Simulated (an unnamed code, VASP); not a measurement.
One calculation of Al, two programs

```
CELL_PARAMETERS angstrom
1.39100 -2.40663 0.00000
1.39100 2.40663 0.00000
0.00000 0.00000 2.80407
ATOMIC_POSITIONS crystal
Al 0.00000 0.00000 0.50000
```

Alike in both runs: functional PBE; k mesh 22 × 22 × 20; occupations gaussian, width 0.1 eV; no spin polarisation.

The unnamed code relaxed the structure, and its values are those at the end. VASP's run is a single point on that final structure, the one shown.

|  | VASP | unnamed code |
| --- | --- | --- |
| version | VASP 6.6.1 | unnamed code |
| potentials or method | VASP PAW PBE potentials, release 64 (Al) | scalar-relativistic, plane waves, PAW |
| plane-wave cutoff (eV) | 520 | 420 |
| valence electrons in the cell | 3 | 3 |

```csv
,VASP,unnamed code,unnamed code less VASP
gap on the k mesh at the Fermi level (eV),none,none,-
pressure (GPa),0.0,0.0,+0.02
```

A gap of «none» marks a metal or a gap that the smearing closes.

How long it took:

- unnamed code: 98 s of wall time on 1 thread of an Arm Neoverse V1, started by `dft run input.yaml --threads 1 --pin off --max-ram 2560MiB --backend cpu --events-out ev --progress --plain --runs-dir out`.

Each run was timed once on a host shared with other jobs, which can slow it. The unnamed code's time covers its whole relaxation, of 7 steps. The unnamed code was a development build. These times show the scale of the cost.
